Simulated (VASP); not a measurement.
# Si6Ge in VASP: notebook

Runs on Si6Ge. Level: PBE. Tasks: single point, relaxation of cell and atoms.

Everything below comes from runs of VASP 6.6.1. Logs are shortened: lines on timing, memory, paths and dates and some standing lists are left out, and cuts for length are marked.

### 1 The cell of the first run

Symmetry: I4/mmm, No. 139, tetragonal system. Conventional cell: a = 7.043 Å, b = 7.043 Å, c = 7.057 Å, α = 90.00°, β = 90.00°, γ = 90.00°. Within 2.9 Å of Si (site symmetry 4mm) lie 1 Si at 2.20 Å and 1 Ge at 2.43 Å. Si (site symmetry m2m) has 1 Si at 2.20 Å and 1 Ge at 2.42 Å within 2.9 Å. Within 3.2 Å of Ge (site symmetry 4/mmm) lie 6 Si at 2.42 to 2.43 Å.

The cell was generated, and may not be a known phase.

### 2 Single point, PBE

Input file INCAR:

```
SYSTEM = Si6Ge
  ALGO = Normal
  EDIFF = 1E-6
  ENCUT = 500
  GGA = PE
  GGA_COMPAT = .False.
  ISIF = 2
  ISMEAR = 0
  LASPH = .True.
  LCHARG = .False.
  LREAL = .False.
  LWAVE = .False.
  NBANDS = 28
  NELM = 120
  PREC = Accurate
  SIGMA = 0.2
```

Input file KPOINTS:

```
k-points
0
Gamma
  4 4 4
  0 0 0
```

Input file POSCAR:

```
Si6Ge
1.0
   -3.5216100191      3.5216100191      3.5286507886
    3.5216100191     -3.5216100191      3.5286507886
    3.5216100191      3.5216100191     -3.5286507886
Si Ge
6 1
Direct
    0.6561283822      0.6561283822      0.0000000000
    0.3438716178      0.3438716178      0.0000000000
    0.6562961711      0.0000000000      0.6562961711
    0.3437038289      0.0000000000      0.3437038289
    0.0000000000      0.6562961711      0.6562961711
    0.0000000000      0.3437038289      0.3437038289
    0.0000000000      0.0000000000      0.0000000000
```

Potentials or basis: VASP PAW PBE potentials, release 64 (Si, Ge_d).

Started as:

```sh
cat potpaw_PBE.64/Si/POTCAR potpaw_PBE.64/Ge_d/POTCAR > POTCAR
mpirun -np 1 vasp_std > vasp.out
```

OUTCAR:

```text
SYSTEM = Si6Ge
   EDIFF = 1E-6
   ENCUT = 500
   GGA = PE
   ISIF = 2
   ISMEAR = 0
   LASPH = .True.
   LREAL = .False.
   NELM = 120
   PREC = Accurate

 ion  position               nearest neighbor table
   1  0.656  0.656  0.000-   2 2.20   7 2.43
   2  0.344  0.344  0.000-   1 2.20   7 2.43
   3  0.656  0.000  0.656-   4 2.20   7 2.42
   4  0.344  0.000  0.344-   3 2.20   7 2.42
   5  0.000  0.656  0.656-   6 2.20   7 2.42
   6  0.000  0.344  0.344-   5 2.20   7 2.42
   7  0.000  0.000  0.000-   3 2.42   4 2.42   5 2.42   6 2.42   1 2.43   2 2.43

  LATTYP: Found a body centered tetragonal cell.
 ALAT       =     7.0432200382
 C/A-ratio  =     1.0019993041

  Lattice vectors:

 A1 = (  -3.5216100191,   3.5216100191,   3.5286507886)
 A2 = (   3.5216100191,  -3.5216100191,   3.5286507886)
 A3 = (   3.5216100191,   3.5216100191,  -3.5286507886)

Analysis of symmetry for initial positions (statically):
=====================================================================
 Subroutine PRICEL returns:
 Original cell was already a primitive cell.

 Routine SETGRP: Setting up the symmetry group for a
 body centered tetragonal supercell.

 Subroutine GETGRP returns: Found 16 space group operations
 (whereof 16 operations were pure point group operations)
 out of a pool of 16 trial point group operations.

The static configuration has the point symmetry D_4h.

Analysis of symmetry for dynamics (positions and initial velocities):
=====================================================================
 Subroutine PRICEL returns:
 Original cell was already a primitive cell.

 Routine SETGRP: Setting up the symmetry group for a
 body centered tetragonal supercell.

 Subroutine GETGRP returns: Found 16 space group operations
 (whereof 16 operations were pure point group operations)
 out of a pool of 16 trial point group operations.

The dynamic configuration has the point symmetry D_4h.

 Subroutine INISYM returns: Found 16 space group operations
 (whereof 16 operations are pure point group operations),
 and found     1 'primitive' translations

----------------------------------------------------------------------------------------

                                     Primitive cell

  volume of cell :     175.0456

  direct lattice vectors                    reciprocal lattice vectors
    -3.521610019  3.521610019  3.528650789     0.000000000  0.141980514  0.141697218
     3.521610019 -3.521610019  3.528650789     0.141980514  0.000000000  0.141697218
     3.521610019  3.521610019 -3.528650789     0.141980514  0.141980514  0.000000000

  length of vectors
     6.103675175  6.103675175  6.103675175     0.200590548  0.200590548  0.200790768

  position of ions in fractional coordinates (direct lattice)
     0.656128382  0.656128382  0.000000000
     0.343871618  0.343871618  0.000000000
     0.656296171  0.000000000  0.656296171
     0.343703829  0.000000000  0.343703829
     0.000000000  0.656296171  0.656296171
     0.000000000  0.343703829  0.343703829
     0.000000000  0.000000000  0.000000000

  ion indices of the primitive-cell ions
   primitive index   ion index
                 1           1
                 2           2
                 3           3
                 4           4
                 5           5
                 6           6
                 7           7

----------------------------------------------------------------------------------------

 KPOINTS: k-points

Automatic generation of k-mesh.
 Grid dimensions read from file:
 generate k-points for:    4    4    4

 Generating k-lattice:

  Cartesian coordinates                     Fractional coordinates (reciprocal lattice)
     0.000000000  0.035495128  0.035424304     0.250000000 -0.000000000  0.000000000
     0.035495128  0.000000000  0.035424304    -0.000000000  0.250000000  0.000000000
     0.035495128  0.035495128  0.000000000     0.000000000  0.000000000  0.250000000

  Length of vectors
     0.050147637  0.050147637  0.050197692

  Shift w.r.t. Gamma in fractional coordinates (k-lattice)
     0.000000000  0.000000000  0.000000000

 Subroutine IBZKPT returns following result:
 ===========================================

 Found     13 irreducible k-points:

 Following reciprocal coordinates:
            Coordinates               Weight
  0.000000  0.000000  0.000000      1.000000
  0.250000  0.000000  0.000000      8.000000
  0.500000  0.000000  0.000000      4.000000
  0.250000  0.250000  0.000000      8.000000
  0.500000  0.250000  0.000000     16.000000
 -0.250000  0.250000  0.000000      4.000000
  0.500000  0.500000  0.000000      2.000000
  0.250000  0.250000  0.250000      2.000000
 -0.250000  0.250000  0.250000      4.000000
  0.500000  0.500000  0.250000      4.000000
 -0.250000  0.500000  0.250000      8.000000
 -0.250000 -0.250000  0.250000      2.000000
  0.500000  0.500000  0.500000      1.000000
[... 30 lines left out ...]
   NUPDOWN=      -1.0000    fix difference up-down
   EMIN   =  10.00;   EMAX   =-10.00  energy-range for DOS
   EFERMI =   0.00;   METHOD = LEGACY
   ISMEAR =     0;   SIGMA  =   0.20  broadening in eV -4-tet -1-fermi 0-gaus
   EFERMI_NEDOS =   21; number of points for ismear=-14 and -15
   IALGO  =     38    algorithm
   IMIX   =      4    mixing-type and parameters
     AMIX     =   0.40;   BMIX     =  1.00
     AMIX_MAG =   1.60;   BMIX_MAG =  1.00
  volume/ion in A,a.u.               =      25.01       168.75
  Fermi-wavevector in a.u.,A,eV,Ry     =   0.983903  1.859307 13.171326  0.968065
  Thomas-Fermi vector in A             =   2.115096
   LORBIT       =      0    0 simple, 1 ext, 2 COOP (PROOUT), +10 PAW based schemes
   GGA     = PE    functional components
   LHFCALC =     F    Hartree Fock is set to
   AEXX    =    0.0000 exact exchange contribution
   IVDW    =     0    specifies the selected vdW correction
   LEPSILON=     F    determine dielectric tensor
   LRPA    =     F    only Hartree local field effects (RPA)
 non-spin polarized calculation
 Gauss-broadening in eV      SIGMA  =   0.20
  energy-cutoff  :      500.00
  volume of cell :      175.05
 maximum number of plane-waves:      4504
 NGX is ok and might be reduce to    48
   NGX = 23   NGY = 23   NGZ = 23

 number of electron      38.0000009 magnetization

 Free energy of the ion-electron system (eV)
  ---------------------------------------------------
  ext. energy  EPLUGINS =         0.00000000
  ---------------------------------------------------
  free energy    TOTEN  =       -27.11160816 eV

  energy without entropy =      -27.00398630  energy(sigma->0) =      -27.05779723

 E-fermi :   4.1611     XC(G=0):  -8.9040

 val. band max:        4.0833874871   @ k =   0.2500   0.0000   0.0000
 cond. band min:       4.1959276026   @ k =  -0.2500   0.5000   0.2500
 fundamental gap:      0.1125401156
 Fermi energy:         4.1610568786

 k-point     1 :       0.0000    0.0000    0.0000
  band No.  band energies     occupation
      1     -20.9616      2.00000
      2     -20.9611      2.00000
      3     -20.9076      2.00000
      4     -20.9076      2.00000
      5     -20.9073      2.00000
      6      -7.9499      2.00000
[... 20 lines left out ...]
     27       6.9035      0.00000
     28       8.7078      0.00000

 k-point     2 :       0.2500    0.0000    0.0000
  band No.  band energies     occupation
      1     -20.9616      2.00000
      2     -20.9611      2.00000
      3     -20.9076      2.00000
      4     -20.9076      2.00000
      5     -20.9073      2.00000
      6      -7.7670      2.00000
[... 20 lines left out ...]
     27       7.5079      0.00000
     28       7.7325      0.00000

 k-point     3 :       0.5000    0.0000    0.0000
  band No.  band energies     occupation
      1     -20.9616      2.00000
      2     -20.9611      2.00000
      3     -20.9076      2.00000
      4     -20.9076      2.00000
      5     -20.9073      2.00000
      6      -7.5220      2.00000
[... 275 lines left out ...]
      3     -20.9076      2.00000
      4     -20.9076      2.00000
      5     -20.9073      2.00000
      6      -7.6486      2.00000
[... 20 lines left out ...]
     27       6.5197      0.00000
     28       6.5197      0.00000

 k-point    13 :       0.5000    0.5000    0.5000
  band No.  band energies     occupation
      1     -20.9616      2.00000
      2     -20.9612      2.00000
      3     -20.9076      2.00000
      4     -20.9076      2.00000
      5     -20.9073      2.00000
      6      -7.5101      2.00000
[... 20 lines left out ...]
     27       6.3349      0.00000
     28       8.0166      0.00000

------------------------ aborting loop because EDIFF is reached ----------------------------------------

  FORCE on cell =-STRESS in cart. coord.  units (eV):
  Direction    XX          YY          ZZ          XY          YZ          ZX
  --------------------------------------------------------------------------------------
  -------------------------------------------------------------------------------------
  Total        0.1543484      0.1543484     -0.0807817      0.0000000      0.0000000      0.0000000
  in kB        1.4127378      1.4127378     -0.7393876      0.0000000      0.0000000      0.0000000
  external PRESSURE =       0.6953627 kB  Pullay stress =       0.0000000 kB

 VOLUME and BASIS-vectors are now :
 -----------------------------------------------------------------------------
  energy-cutoff  :      500.00
  volume of cell :      175.05
      direct lattice vectors                 reciprocal lattice vectors
    -3.521610019  3.521610019  3.528650789     0.000000000  0.141980514  0.141697218
     3.521610019 -3.521610019  3.528650789     0.141980514  0.000000000  0.141697218
     3.521610019  3.521610019 -3.528650789     0.141980514  0.141980514  0.000000000

 POSITION                                       TOTAL-FORCE (eV/Angst)
 -----------------------------------------------------------------------------------
      0.00000      0.00000      4.63050        -0.000000      0.000000      0.028306
      0.00000      0.00000      2.42681         0.000000      0.000000     -0.028306
      0.00000      4.62244      0.00000         0.000000      0.024234     -0.000000
      0.00000      2.42078      0.00000        -0.000000     -0.024234     -0.000000
      4.62244      0.00000      0.00000         0.024234      0.000000     -0.000000
      2.42078      0.00000      0.00000        -0.024234      0.000000     -0.000000
      0.00000      0.00000      0.00000        -0.000000      0.000000     -0.000000
 -----------------------------------------------------------------------------------
    total drift:                                0.000000     -0.000000     -0.000000

  FREE ENERGIE OF THE ION-ELECTRON SYSTEM (eV)
  ---------------------------------------------------
  free  energy   TOTEN  =       -27.1116081619 eV

  energy  without entropy=      -27.0039862977  energy(sigma->0) =      -27.05779723
```

Run time: 73 s. Hardware: 1 thread of Intel Xeon 8481C, shared host; peak memory 0.33 GiB.

What came out:

```yaml
Free_energy: -27.1116 eV
Pressure: 0.1 GPa
Largest_force: 0.028 eV/Å
Band_gap_on_the_k_mesh: zero (bands 19 and 20 overlap by 0.74 eV)
```

Forces in eV/Å, atoms in the order of the input:
```
Si   0.000  0.000  0.028
Si   0.000  0.000 -0.028
Si   0.000  0.024  0.000
Si   0.000 -0.024  0.000
Si   0.024  0.000  0.000
Si  -0.024  0.000  0.000
Ge   0.000  0.000  0.000
```

Levels at points of the mesh, in eV from the Fermi level:
```csv
k point,band 17,band 18,band 19,band 20,band 21,band 22
"(0.00, 0.00, 0.00)",-1.29,-1.29,-0.41,-0.39,0.16,0.20
"(0.50, 0.00, 0.00)",-0.95,-0.92,-0.25,0.23,0.50,0.95
"(0.50, 0.50, 0.00)",-0.95,-0.92,-0.25,0.23,0.47,0.92
"(0.50, 0.50, 0.50)",-0.28,-0.14,-0.13,-0.13,1.30,1.33
```

Caveat: semilocal functionals underestimate gaps, and a narrow one can read as zero.

### 3 Relaxation of cell and atoms, PBE

This run uses another cell than the first one, of 17.42 Å³/atom.

Input file INCAR:

```
SYSTEM = Si6Ge
  PREC = Accurate
  ENCUT = 500
  EDIFF = 1E-7
  ISMEAR = 0
  SIGMA = 0.2
  LREAL = .FALSE.
  LASPH = .TRUE.
  NELM = 120
  ALGO = Normal
  ISIF = 3
  LWAVE = .FALSE.
  LCHARG = .FALSE.
  GGA = PE
  IBRION = 2
  NSW = 36
  EDIFFG = -0.08
  GGA_COMPAT = .FALSE.
  NELMIN = 4
```

Input file KPOINTS:

```
Automatic mesh
0
G
  4 4 4
  0 0 0
```

Input file POSCAR:

```
Si6Ge
1.0
   -3.1236687300      3.1236687300      3.1236687300
    3.1236687300     -3.1236687300      3.1236687300
    3.1236687300      3.1236687300     -3.1236687300
Si Ge
6 1
Direct
    0.0000000000      0.6411802300      0.6411802300
    0.0000000000      0.3588197700      0.3588197700
    0.6411802300      0.0000000000      0.6411802300
    0.3588197700      0.0000000000      0.3588197700
    0.6411802300      0.6411802300      0.0000000000
    0.3588197700      0.3588197700      0.0000000000
    0.0000000000      0.0000000000      0.0000000000
```

Potentials or basis: VASP PAW PBE potentials, release 64 (Si, Ge_d).

Started as:

```sh
cat potpaw_PBE.64/Si/POTCAR potpaw_PBE.64/Ge_d/POTCAR > POTCAR
mpirun -np 1 vasp_std > vasp.out
```

Wall time 5 min (1 thread of Intel Xeon 8481C, shared host); peak memory 0.24 GiB.

Results (log left out):

* Free energy: -27.0913 eV
* Relaxed volume: 24.80 Å³/atom
* Relaxed cell: a = 6.087 Å, b = 6.087 Å, c = 6.087 Å, α = 109.47°, β = 109.47°, γ = 109.47°
* Space group after relaxing (to 0.1 Å): Im-3m (No. 229)
* Energy gained by relaxing: 1197.5 meV/atom
* Ionic steps: 13
* Pressure after relaxing: 0.3 GPa
* Largest force after relaxing: 0.023 eV/Å
* Band gap on the k mesh: zero (bands 19 and 20 overlap by 0.74 eV)

Forces on the atoms (eV/Å):
```
Si  -0.023  0.000  0.000
Si   0.023  0.000  0.000
Si   0.000 -0.023  0.000
Si   0.000  0.023  0.000
Si   0.000  0.000 -0.023
Si   0.000  0.000  0.023
Ge   0.000  0.000  0.000
```

Step by step:
```
step  energy change (eV)  largest force (eV/Å)  pressure (GPa)  volume (Å³)
   1              0.0000               12.5373           47.80       121.91
   2             -1.3988                5.4885           13.14       238.51
   3             -1.9156                5.1684           12.78       229.08
   4             -2.3547                4.9059           12.47       220.78
   5             -4.6794                4.3663           11.41       166.49
   6             -6.2663                3.4106           14.64       143.05
   7             -5.9580                1.1179           22.77       132.20
   8             -6.2858                3.0980           15.96       140.81
   9             -8.1031                0.8803           -3.52       188.91
  10             -8.1954                1.0495           -1.34       177.05
  11             -8.3691                0.2323            0.61       171.64
  12             -8.3707                0.1166            0.89       171.08
  13             -8.3828                0.0231            0.33       173.60
```

Final structure:
```yaml
crystal:
  lattice:
    - [-3.51420, 3.51420, 3.51420]
    - [3.51420, -3.51420, 3.51420]
    - [3.51420, 3.51420, -3.51420]
  atoms:
    - { symbol: Si, position: [0.00000, 0.65676, 0.65676] }
    - { symbol: Si, position: [0.00000, 0.34324, 0.34324] }
    - { symbol: Si, position: [0.65676, 0.00000, 0.65676] }
    - { symbol: Si, position: [0.34324, 0.00000, 0.34324] }
    - { symbol: Si, position: [0.65676, 0.65676, 0.00000] }
    - { symbol: Si, position: [0.34324, 0.34324, 0.00000] }
    - { symbol: Ge, position: [0.00000, 0.00000, 0.00000] }
```

Levels at points of the mesh, in eV from the Fermi level:
| k point | band 15 | band 16 | band 17 | band 18 | band 19 | band 20 | band 21 | band 22 | band 23 |
| --- | --- | --- | --- | --- | --- | --- | --- | --- | --- |
| (0.00, 0.00, 0.00) | -2.47 | -1.33 | -1.33 | -1.33 | -0.38 | -0.38 | 0.20 | 0.20 | 0.20 |
| (0.50, 0.00, 0.00) | -3.32 | -1.81 | -0.94 | -0.91 | -0.23 | 0.22 | 0.52 | 0.96 | 1.77 |
| (0.50, 0.50, 0.50) | -2.12 | -0.26 | -0.26 | -0.16 | -0.16 | -0.16 | 1.34 | 1.34 | 1.34 |

Caveat: the volume moved by over 15 % at a fixed basis, so the end points are rough; the highest band is partly filled, so the run has too few bands; semilocal functionals underestimate gaps, and a narrow one can read as zero.

### 4 Single point, PBE

This run uses another cell than the first one, of 24.81 Å³/atom.

Input file INCAR:

```
SYSTEM = Si6Ge
PREC = Accurate
ENCUT = 500
EDIFF = 1E-6
ISMEAR = 0
SIGMA = 0.2
LREAL = .FALSE.
LASPH = .TRUE.
NELM = 120
ALGO = Normal
ISIF = 2
LWAVE = .FALSE.
LCHARG = .FALSE.
GGA = PE
NBANDS = 28
GGA_COMPAT = .FALSE.
```

Input file KPOINTS:

```
regular mesh
0
G
  4 4 4
  0 0 0
```

Input file POSCAR:

```
Si6Ge
1.0
   -3.5146409689      3.5146409689      3.5146409689
    3.5146409689     -3.5146409689      3.5146409689
    3.5146409689      3.5146409689     -3.5146409689
Si Ge
6 1
Direct
    0.0000000000      0.6566596804      0.6566596804
    0.0000000000      0.3433403196      0.3433403196
    0.6566596804      0.0000000000      0.6566596804
    0.3433403196      0.0000000000      0.3433403196
    0.6566596804      0.6566596804      0.0000000000
    0.3433403196      0.3433403196      0.0000000000
    0.0000000000      0.0000000000      0.0000000000
```

Started as:

```sh
cat potpaw_PBE.64/Si/POTCAR potpaw_PBE.64/Ge_d/POTCAR > POTCAR
mpirun -np 1 vasp_std > vasp.out
```

Run time: 29 s. Hardware: 1 thread of Intel Xeon 8481C, shared host; peak memory 0.32 GiB.

Results (log left out):

```
Free energy            : -27.1100 eV
Pressure               : 0.4 GPa
Largest force          : 0.008 eV/Å
Band gap on the k mesh : zero (bands 19 and 20 overlap by 0.74 eV)
```

Forces on the atoms (eV/Å):
```
Si  -0.008  0.000  0.000
Si   0.008  0.000  0.000
Si   0.000 -0.008  0.000
Si   0.000  0.008  0.000
Si   0.000  0.000 -0.008
Si   0.000  0.000  0.008
Ge   0.000  0.000  0.000
```

Levels at points of the mesh, in eV from the Fermi level:
```csv
k point,band 15,band 16,band 17,band 18,band 19,band 20,band 21,band 22,band 23,band 24
"(0.00, 0.00, 0.00)",-2.47,-1.32,-1.32,-1.32,-0.38,-0.38,0.20,0.20,0.20,1.05
"(0.50, 0.00, 0.00)",-3.32,-1.81,-0.94,-0.92,-0.24,0.22,0.52,0.96,1.77,1.82
"(0.50, 0.50, 0.50)",-2.13,-0.27,-0.27,-0.16,-0.16,-0.16,1.34,1.34,1.34,1.52
```

Caveat: semilocal functionals underestimate gaps, and a narrow one can read as zero.

### 5 The runs side by side

```tsv
task	cell	gap on the mesh (eV)	pressure (GPa)	largest force (eV/Å)
single point	a = 6.104 Å, angles 109.5, 109.5, 109.4°, 7 atoms, atomic positions A	none	0.1	0.03
relaxation of cell and atoms	relaxed from a = 5.410 Å, angles 109.5°, 7 atoms, atomic positions B	none	0.3	0.02
single point	a = 6.088 Å, angles 109.5°, 7 atoms, atomic positions C	none	0.4	0.01
```

Alike in all rows: level PBE; potentials or basis VASP PAW PBE potentials, release 64 (Si, Ge_d); no spin polarisation; k mesh 4 × 4 × 4; cutoff (eV) 500; smearing gaussian 0.2 eV.

Caveats: semilocal functionals underestimate gaps, and a narrow one can read as zero; the volume moved by over 15 % at a fixed basis, so the end points are rough (at least some runs); the highest band is partly filled, so the run has too few bands (at least some runs).

Total energies depend on the potentials used, so only differences within one code and one set of settings carry meaning.

The gap in the log of VASP goes by the Fermi energy; the results here count the filled bands.